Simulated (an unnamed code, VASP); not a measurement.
**MgMoH4: VASP beside the unnamed code**

```
CELL_PARAMETERS angstrom
3.18431 0.00000 0.00000
0.00000 3.18431 0.00000
0.00000 0.00000 4.53471
ATOMIC_POSITIONS crystal
Mg 0.50000 0.50000 0.50000
H 0.50000 0.00000 0.22550
H 0.00000 0.50000 0.77450
H 0.50000 0.00000 0.77450
H 0.00000 0.50000 0.22550
Mo 0.00000 0.00000 0.00000
```

Alike in both runs: functional PBE; k mesh 6 × 6 × 4; occupations gaussian, width 0.1 eV; no spin polarisation.

The unnamed code relaxed the structure, and its values are those at the end. VASP's run is a single point on that final structure, the one shown.

```csv
,VASP,unnamed code
version,VASP 6.6.1,unnamed code
potentials or method,"VASP PAW PBE potentials, release 64 (Mg, H, Mo_sv)","scalar-relativistic, plane waves, PAW"
plane-wave cutoff (eV),520,420
valence electrons in the cell,20,28
```

```tsv
	VASP	unnamed code	unnamed code less VASP
gap on the k mesh at the Fermi level (eV)	none	none	-
pressure (GPa)	-0.2	0.0	+0.21
rms of the force components (eV/Å)	0.005	0.000	-0.0049
```

A gap of «none» marks a metal or a gap that the smearing closes. VASP's potentials hold 20 valence electrons a cell and the unnamed code's 28, so a difference there can come from the potentials and not from the codes.

Time and hardware:

|  | VASP | unnamed code |
| --- | --- | --- |
| wall time | not given | 5.9 s |
| run on | 1 core | 1 thread |
| processor | Intel Xeon Platinum 8488C (Sapphire Rapids) | Arm Neoverse V2 |
| launch command | `mpirun -np 1 vasp_std > vasp.out` | `dft run input.yaml --threads 1 --pin off --max-ram 2048MiB --backend cpu --events-out ev --progress --plain --runs-dir out` |

Each time is that of a single run on a shared host, so it is rough. The unnamed code's time covers its whole relaxation, of 4 steps. The unnamed code was a development build.
